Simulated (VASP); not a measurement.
# Cr (Im-3m) in VASP: notebook

Runs on Cr. Level: PBE+D3(BJ). Tasks: single point, relaxation of cell and atoms.

Everything below comes from runs of VASP 6.6.1. Logs are shortened: lines on timing, memory, paths and dates and some standing lists are left out, and cuts for length are marked.

### 1 The cell of the first run

Symmetry: Im-3m, No. 229, cubic system. The conventional cell has a = 2.884 Å, b = 2.884 Å, c = 2.884 Å, α = 90.00°, β = 90.00°, γ = 90.00°. Within 3.3 Å of Cr (site symmetry m-3m) lie 14 Cr at 2.50 to 2.88 Å.

### 2 Single point, PBE+D3(BJ), collinear spin, ferromagnetic start

File INCAR:

```
SYSTEM = Cr
ALGO     = Normal         ! electronic algorithm
EDIFF    = 1E-6           ! SCF threshold, eV
ENCUT    = 500            ! plane-wave cutoff, eV
GGA      = PE             ! functional
GGA_COMPAT= .FALSE.      
ISIF     = 2              ! what is computed and relaxed
ISMEAR   = 0              ! smearing method
ISPIN    = 2              ! spin polarisation
IVDW     = 12             ! dispersion correction
LASPH    = .TRUE.         ! aspherical terms in the spheres
LCHARG   = .TRUE.         ! write CHGCAR
LELF     = .TRUE.         ! ELF
LMAXMIX  = 4              ! l up to which the mixer works
LORBIT   = 11             ! projections on sites
LREAL    = .FALSE.        ! projectors in reciprocal space
LVHAR    = .TRUE.       
LWAVE    = .FALSE.        ! write WAVECAR
MAGMOM   = 3              ! initial moments
NBANDS   = 16             ! bands
NELM     = 200            ! most SCF steps
PREC     = Accurate       ! precision mode
SIGMA    = 0.1            ! smearing width, eV
```

File KPOINTS:

```
k-points
0
G
  8 8 8
  0 0 0
```

File POSCAR:

```
Cr
1.0
   -1.4419500000      1.4419500000      1.4419500000
    1.4419500000     -1.4419500000      1.4419500000
    1.4419500000      1.4419500000     -1.4419500000
Cr
1
Direct
    0.0000000000      0.0000000000      0.0000000000
```

Potentials or basis: VASP PAW PBE potentials, release 64 (Cr_pv).

Command:

```console
cat potpaw_PBE.64/Cr_pv/POTCAR > POTCAR
mpirun -np 1 vasp_std > vasp.out
```

OUTCAR:

```text
SYSTEM = Cr
   EDIFF = 1E-6
   ENCUT = 500
   GGA = PE
   ISIF = 2
   ISMEAR = 0
   ISPIN = 2
   IVDW = 12
   LASPH = .TRUE.
   LORBIT = 11
   LREAL = .FALSE.
   NELM = 200
   PREC = Accurate
 IVDW          = 12

 ion  position               nearest neighbor table
   1  0.000  0.000  0.000-

  LATTYP: Found a body centered cubic cell.
 ALAT       =     2.8839000000

  Lattice vectors:

 A1 = (  -1.4419500000,   1.4419500000,   1.4419500000)
 A2 = (   1.4419500000,  -1.4419500000,   1.4419500000)
 A3 = (   1.4419500000,   1.4419500000,  -1.4419500000)

Analysis of symmetry for initial positions (statically):
=====================================================================
 Subroutine PRICEL returns:
 Original cell was already a primitive cell.

 Routine SETGRP: Setting up the symmetry group for a
 body centered cubic supercell.

 Subroutine GETGRP returns: Found 48 space group operations
 (whereof 48 operations were pure point group operations)
 out of a pool of 48 trial point group operations.

The static configuration has the point symmetry O_h .

Analysis of symmetry for dynamics (positions and initial velocities):
=====================================================================
 Subroutine PRICEL returns:
 Original cell was already a primitive cell.

 Routine SETGRP: Setting up the symmetry group for a
 body centered cubic supercell.

 Subroutine GETGRP returns: Found 48 space group operations
 (whereof 48 operations were pure point group operations)
 out of a pool of 48 trial point group operations.

The dynamic configuration has the point symmetry O_h .

Analysis of structural, dynamic, and magnetic symmetry:
=====================================================================
 Subroutine PRICEL returns:
 Original cell was already a primitive cell.

 Routine SETGRP: Setting up the symmetry group for a
 body centered cubic supercell.

 Subroutine GETGRP returns: Found 48 space group operations
 (whereof 48 operations were pure point group operations)
 out of a pool of 48 trial point group operations.

The overall configuration has the point symmetry O_h .

 Subroutine INISYM returns: Found 48 space group operations
 (whereof 48 operations are pure point group operations),
 and found     1 'primitive' translations

----------------------------------------------------------------------------------------

                                     Primitive cell

  volume of cell :      11.9925

  direct lattice vectors                    reciprocal lattice vectors
    -1.441950000  1.441950000  1.441950000     0.000000000  0.346752661  0.346752661
     1.441950000 -1.441950000  1.441950000     0.346752661  0.000000000  0.346752661
     1.441950000  1.441950000 -1.441950000     0.346752661  0.346752661  0.000000000

  length of vectors
     2.497530662  2.497530662  2.497530662     0.490382316  0.490382316  0.490382316

  position of ions in fractional coordinates (direct lattice)
     0.000000000  0.000000000  0.000000000

  ion indices of the primitive-cell ions
   primitive index   ion index
                 1           1

----------------------------------------------------------------------------------------

 KPOINTS: k-points

Automatic generation of k-mesh.
 Grid dimensions read from file:
 generate k-points for:    8    8    8

 Generating k-lattice:

  Cartesian coordinates                     Fractional coordinates (reciprocal lattice)
     0.000000000  0.043344083  0.043344083     0.125000000  0.000000000  0.000000000
     0.043344083  0.000000000  0.043344083     0.000000000  0.125000000  0.000000000
     0.043344083  0.043344083  0.000000000     0.000000000  0.000000000  0.125000000

  Length of vectors
     0.061297790  0.061297790  0.061297790

  Shift w.r.t. Gamma in fractional coordinates (k-lattice)
     0.000000000  0.000000000  0.000000000

 Subroutine IBZKPT returns following result:
 ===========================================

 Found     29 irreducible k-points:

 Following reciprocal coordinates:
            Coordinates               Weight
  0.000000  0.000000  0.000000      1.000000
  0.125000  0.000000  0.000000     12.000000
  0.250000  0.000000  0.000000     12.000000
  0.375000  0.000000  0.000000     12.000000
  0.500000  0.000000  0.000000      6.000000
  0.125000  0.125000  0.000000     24.000000
[... 16 lines left out ...]
 -0.250000  0.250000  0.250000      6.000000
 -0.375000  0.375000  0.250000     24.000000
 [... further k-points ...]
   k-points           NKPTS =     29   k-points in BZ     NKDIM =     29   number of bands    NBANDS=     16
   number of dos      NEDOS =    301   number of ions     NIONS =      1
   total plane-waves  NPLWV =   5832
   dimension x,y,z NGX =    18 NGY =   18 NGZ =   18
   dimension x,y,z NGXF=    36 NGYF=   36 NGZF=   36
   ions per type =               1
   NGX,Y,Z   is equivalent  to a cutoff of  11.98, 11.98, 11.98 a.u.
   NGXF,Y,Z  is equivalent  to a cutoff of  23.96, 23.96, 23.96 a.u.
 SYSTEM =  Cr
   PREC   = accura    normal or accurate (medium, high low for compatibility)
   ISTART =      0    job   : 0-new  1-cont  2-samecut
   ICHARG =      2    charge: 1-file 2-atom 10-const
   ISPIN  =      2    spin polarized calculation?
   LNONCOLLINEAR =      F non collinear calculations
   LSORBIT =      F    spin-orbit coupling
   LASPH  =      T    aspherical Exc in radial PAW
   ENCUT  =  500.0 eV  36.75 Ry    6.06 a.u.   4.55  4.55  4.55*2*pi/ulx,y,z
   NELM   =    200;   NELMIN=  2; NELMDL= -5     # of ELM steps
   EDIFF  = 0.1E-05   stopping-criterion for ELM
   LREAL  =      F    real-space projection
   EDIFFG = 0.1E-04   stopping-criterion for IOM
   NSW    =      0    number of steps for IOM
   IBRION =     -1    ionic relax: 0-MD 1-quasi-New 2-CG
   NFREE  =      0    steps in history (QN), initial steepest desc. (CG)
   ISIF   =      2    stress and relaxation
   ISYM   =      2    0-nonsym 1-usesym 2-fastsym
   POTIM  = 0.5000    time-step for ionic-motion
   TEBEG  =    0.0;   TEEND  =   0.0 temperature during run
   PSTRESS=    0.0 pullay stress
   NELECT =      12.0000    total number of electrons
   NUPDOWN=      -1.0000    fix difference up-down
   EMIN   =  10.00;   EMAX   =-10.00  energy-range for DOS
   EFERMI =   0.00;   METHOD = LEGACY
   ISMEAR =     0;   SIGMA  =   0.10  broadening in eV -4-tet -1-fermi 0-gaus
   EFERMI_NEDOS =   21; number of points for ismear=-14 and -15
   IALGO  =     38    algorithm
   IMIX   =      4    mixing-type and parameters
     AMIX     =   0.40;   BMIX     =  1.00
     AMIX_MAG =   1.60;   BMIX_MAG =  1.00
  volume/ion in A,a.u.               =      11.99        80.93
  Fermi-wavevector in a.u.,A,eV,Ry     =   1.637439  3.094310 36.480015  2.681205
  Thomas-Fermi vector in A             =   2.728578
   LORBIT       =     11    0 simple, 1 ext, 2 COOP (PROOUT), +10 PAW based schemes
   GGA     = PE    functional components
   LHFCALC =     F    Hartree Fock is set to
   AEXX    =    0.0000 exact exchange contribution
   IVDW    =    12    specifies the selected vdW correction
   LEPSILON=     F    determine dielectric tensor
   LRPA    =     F    only Hartree local field effects (RPA)
 spin polarized calculation
 Gauss-broadening in eV      SIGMA  =   0.10
  energy-cutoff  :      500.00
  volume of cell :       11.99
 maximum number of plane-waves:       321
   NGX =  9   NGY =  9   NGZ =  9

 number of electron      11.9999982 magnetization      -0.0007931

 number of electron      11.9999982 magnetization       0.0000291

 Free energy of the ion-electron system (eV)
  ---------------------------------------------------
  ext. energy  EPLUGINS =         0.00000000
  ---------------------------------------------------
  free energy    TOTEN  =        -9.50168126 eV

  energy without entropy =       -9.50136479  energy(sigma->0) =       -9.50152303

 E-fermi :  10.2701     XC(G=0): -13.4614

 val. band max:       10.0924175915   @ k =  -0.3750   0.5000   0.2500
 cond. band min:      10.4392882197   @ k =  -0.2500   0.2500   0.1250
 fundamental gap:      0.3468706282
 Fermi energy:        10.2701082426

 spin component 1

 k-point     1 :       0.0000    0.0000    0.0000
  band No.  band energies     occupation
      1     -32.3655      1.00000
      2     -32.3655      1.00000
      3     -32.3655      1.00000
      4       2.7255      1.00000
      5       9.5549      1.00000
      6       9.5549      1.00000
[... 8 lines left out ...]
     15      39.5911      0.00000
     16      43.8060      0.00000

 k-point     2 :       0.1250    0.0000    0.0000
  band No.  band energies     occupation
      1     -32.4886      1.00000
      2     -32.4037      1.00000
      3     -32.3661      1.00000
      4       3.3725      1.00000
      5       9.3180      1.00000
      6       9.4927      1.00000
[... 8 lines left out ...]
     15      39.7417      0.00000
     16      39.8782      0.00000

 k-point     3 :       0.2500    0.0000    0.0000
  band No.  band energies     occupation
      1     -32.7794      1.00000
      2     -32.4952      1.00000
      3     -32.3677      1.00000
      4       4.9785      1.00000
      5       8.7814      1.00000
      6       9.2540      1.00000
[... 8 lines left out ...]
     15      38.2514      0.00000
     16      39.5916      0.00000
[... 362 lines left out ...]
 k-point    23 :      -0.2500    0.2500    0.2500
  band No.  band energies     occupation
      1     -32.7950      1.00000
      2     -32.6367      1.00000
      3     -32.6367      1.00000
      4       6.5570      1.00000
      5       8.7359      1.00000
      6      10.0338      0.99958
[... 8 lines left out ...]
     15      42.9792      0.00000
     16      42.9792      0.00000

 k-point    24 :      -0.3750    0.3750    0.2500
  band No.  band energies     occupation
      1     -32.9649      1.00000
      2     -32.7351      1.00000
      3     -32.6607      1.00000
      4       7.1776      1.00000
      5       7.8584      1.00000
      6      10.0475      0.99918
[... 8 lines left out ...]
     15      41.6556      0.00000
     16      41.9905      0.00000

 [... further k-points ...]

 spin component 2

 k-point     1 :       0.0000    0.0000    0.0000
  band No.  band energies     occupation
      1     -32.3655      1.00000
      2     -32.3655      1.00000
      3     -32.3655      1.00000
      4       2.7256      1.00000
      5       9.5549      1.00000
      6       9.5549      1.00000
[... 8 lines left out ...]
     15      39.5913      0.00000
     16      43.8060      0.00000

 k-point     2 :       0.1250    0.0000    0.0000
  band No.  band energies     occupation
      1     -32.4885      1.00000
      2     -32.4037      1.00000
      3     -32.3661      1.00000
      4       3.3725      1.00000
      5       9.3179      1.00000
      6       9.4926      1.00000
[... 8 lines left out ...]
     15      39.7417      0.00000
     16      39.8782      0.00000

 k-point     3 :       0.2500    0.0000    0.0000
  band No.  band energies     occupation
      1     -32.7794      1.00000
      2     -32.4952      1.00000
      3     -32.3676      1.00000
      4       4.9785      1.00000
      5       8.7813      1.00000
      6       9.2540      1.00000
[... 8 lines left out ...]
     15      38.2514      0.00000
     16      39.5917      0.00000
[... 362 lines left out ...]
 k-point    23 :      -0.2500    0.2500    0.2500
  band No.  band energies     occupation
      1     -32.7949      1.00000
      2     -32.6367      1.00000
      3     -32.6367      1.00000
      4       6.5571      1.00000
      5       8.7361      1.00000
      6      10.0337      0.99959
[... 8 lines left out ...]
     15      42.9792      0.00000
     16      42.9792      0.00000

 k-point    24 :      -0.3750    0.3750    0.2500
  band No.  band energies     occupation
      1     -32.9649      1.00000
      2     -32.7351      1.00000
      3     -32.6606      1.00000
      4       7.1777      1.00000
      5       7.8586      1.00000
      6      10.0475      0.99918
[... 8 lines left out ...]
     15      41.6557      0.00000
     16      41.9905      0.00000

 [... further k-points ...]

------------------------ aborting loop because EDIFF is reached ----------------------------------------

 Edisp (eV)   -0.47615

 E8    (eV) :    -0.2116

  FORCE on cell =-STRESS in cart. coord.  units (eV):
  Direction    XX          YY          ZZ          XY          YZ          ZX
  --------------------------------------------------------------------------------------
  -------------------------------------------------------------------------------------
  Total      -1.17636    -1.17636    -1.17636     0.00000    -0.00000     0.00000
  in kB    -157.15954  -157.15954  -157.15954     0.00000    -0.00000     0.00000
  external pressure =     -157.16 kB  Pullay stress =        0.00 kB

 VOLUME and BASIS-vectors are now :
 -----------------------------------------------------------------------------
  energy-cutoff  :      500.00
  volume of cell :       11.99
      direct lattice vectors                 reciprocal lattice vectors
    -1.441950000  1.441950000  1.441950000     0.000000000  0.346752661  0.346752661
     1.441950000 -1.441950000  1.441950000     0.346752661  0.000000000  0.346752661
     1.441950000  1.441950000 -1.441950000     0.346752661  0.346752661  0.000000000

 POSITION                                       TOTAL-FORCE (eV/Angst)
 -----------------------------------------------------------------------------------
      0.00000      0.00000      0.00000        -0.000000      0.000000     -0.000000
 -----------------------------------------------------------------------------------
    total drift:                                0.000000      0.000000      0.000000

  FREE ENERGIE OF THE ION-ELECTRON SYSTEM (eV)
  ---------------------------------------------------
  free  energy   TOTEN  =        -9.9778264995 eV

  energy  without entropy=       -9.9775100345  energy(sigma->0) =       -9.97766827

 total charge

# of ion       s       p       d       tot
------------------------------------------
    1        0.428   6.390   4.157  10.975

 magnetization (x)

# of ion       s       p       d       tot
------------------------------------------
    1       -0.000  -0.000   0.000  -0.000
```

Wall time 19 s (1 thread of Intel Xeon Platinum 8259CL at 2.50GHz (Skylake/Cascade Lake), shared host); peak memory 0.13 GiB.

Results:

| Property | Result |
| --- | --- |
| Free energy | -9.9778 eV |
| Pressure | -15.7 GPa |
| Band gap on the k mesh | zero (filled and empty bands overlap) |
| Net moment | 0.00 μB per cell |
| Valence electrons inside the program's atomic spheres | Cr 10.97 |
| Dispersion energy per atom | -0.476 eV |

Caveat: the k points lie up to 0.39 Å⁻¹ apart; the starting moments collapsed, and a magnetic state may lie lower; pairwise dispersion overbinds metals, which lowers pressure and volume.

### 3 Relaxation of cell and atoms, PBE+D3(BJ)

File INCAR:

```
SYSTEM = Cr
ALGO = Normal
EDIFF = 1E-7
EDIFFG = -0.05
ENCUT = 500
GGA = PE
GGA_COMPAT = .False.
IBRION = 2
ISIF = 3
ISMEAR = 0
IVDW = 12
LASPH = .True.
LCHARG = .False.
LREAL = .False.
LWAVE = .False.
NELM = 120
NELMIN = 4
NSW = 100
PREC = Accurate
SIGMA = 0.1
```

File KPOINTS:

```
k-points
0
Gamma
  10 10 10
  0 0 0
```

POSCAR is that of step 2.

Potentials or basis: VASP PAW PBE potentials, release 64 (Cr_pv).

Command:

```console
cat potpaw_PBE.64/Cr_pv/POTCAR > POTCAR
mpirun -np 1 vasp_std > vasp.out
```

It took 22 s on 1 thread of Intel Xeon Platinum 8259CL at 2.50GHz (Skylake/Cascade Lake), shared host; peak memory 0.13 GiB.

The run converged. Its results:

```
Free energy                            : -10.0117 eV
Relaxed volume                         : 11.26 Å³/atom
Relaxed cell                           : a = 2.445 Å, b = 2.445 Å, c = 2.445 Å, α = 109.47°, β = 109.47°, γ = 109.47°
Space group after relaxing (to 0.05 Å) : Im-3m (No. 229)
Energy gained by relaxing              : 39.4 meV/atom
Ionic steps                            : 3
Pressure after relaxing                : -0.6 GPa
Band gap on the k mesh                 : zero (band 6 reaches 13.86 eV, above the bottom of band 7 at 10.38 eV)
Dispersion energy per atom             : -0.509 eV
```

Step by step:
| step | energy change (eV) | largest force (eV/Å) | pressure (GPa) | volume (Å³) |
| --- | --- | --- | --- | --- |
| 1 | 0.0000 | 0.0000 | -15.76 | 11.99 |
| 2 | 0.0885 | 0.0000 | 38.45 | 10.06 |
| 3 | -0.0394 | 0.0000 | -0.60 | 11.26 |

Final structure:
```
CELL_PARAMETERS angstrom
-1.41187 1.41187 1.41187
1.41187 -1.41187 1.41187
1.41187 1.41187 -1.41187
ATOMIC_POSITIONS crystal
Cr 0.00000 0.00000 0.00000
```

Levels at points of the mesh, in eV from the Fermi level:
```csv
k point,band 4,band 5,band 6,band 7,band 8,band 9
"(0.00, 0.00, 0.00)",-7.99,-1.00,-1.00,-1.00,1.12,1.12
"(0.50, 0.00, 0.00)",-4.61,-2.60,1.12,1.14,1.48,2.88
"(0.50, 0.50, 0.50)",-4.52,-4.52,2.47,2.47,2.47,7.05
```

Caveat: the run has no spin polarisation; pairwise dispersion overbinds metals, which lowers pressure and volume. Spin polarisation is off, so any magnetic state and its effect on volume and gap are missing.
